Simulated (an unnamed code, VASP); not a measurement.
# MgGe5N: VASP beside the unnamed code

```
Mg Ge N
1.0
     3.85106    0.00000    0.00000
    -1.92553    3.33512    0.00000
     0.00000    0.00000   10.08145
Mg Ge N
1 5 1
Cartesian
  0.0000 0.0000 0.0000
  0.0000 2.2234 8.0113
  0.0000 2.2234 2.0702
  1.9255 1.1117 3.3068
  1.9255 1.1117 6.7747
  0.0000 0.0000 5.0407
  0.0000 2.2234 0.0000
```

Alike in both runs: functional PBE; k mesh 12 × 12 × 4; occupations gaussian, width 0.1 eV; no spin polarisation.

The unnamed code relaxed the structure, and its values are those at the end. VASP's run is a single point on that final structure, the one shown.

|  | VASP | unnamed code |
| --- | --- | --- |
| version | VASP 6.6.1 | unnamed code |
| potentials or method | VASP PAW PBE potentials, release 64 (Mg, Ge_d, N) | scalar-relativistic, plane waves, PAW |
| plane-wave cutoff (eV) | 520 | 420 |
| valence electrons in the cell | 77 | 85 |

|  | VASP | unnamed code | unnamed code less VASP |
| --- | --- | --- | --- |
| gap on the k mesh at the Fermi level (eV) | none | none | - |
| pressure (GPa) | 0.0 | 0.0 | +0.07 |

A gap of «none» marks a metal or a gap that the smearing closes. The functional is the same, so the differences come from potentials, cutoffs and numerics. VASP's potentials hold 77 valence electrons a cell and the unnamed code's 85, so a difference there can come from the potentials and not from the codes.

How long it took:

|  | VASP | unnamed code |
| --- | --- | --- |
| wall time | not given | 5.2 min |
| run on | 1 core | 1 thread |
| processor | Intel Xeon 6975P-C (Granite Rapids) | AMD EPYC (Zen 3) |
| launch command | `mpirun -np 1 vasp_std > vasp.out` | `dft run input.yaml --threads 1 --pin off --max-ram 2560MiB --backend cpu --events-out ev --progress --plain --runs-dir out` |

Each run was timed once on a host shared with other jobs, which can slow it. The unnamed code's time covers its whole relaxation, of 6 steps. The unnamed code was a development build.
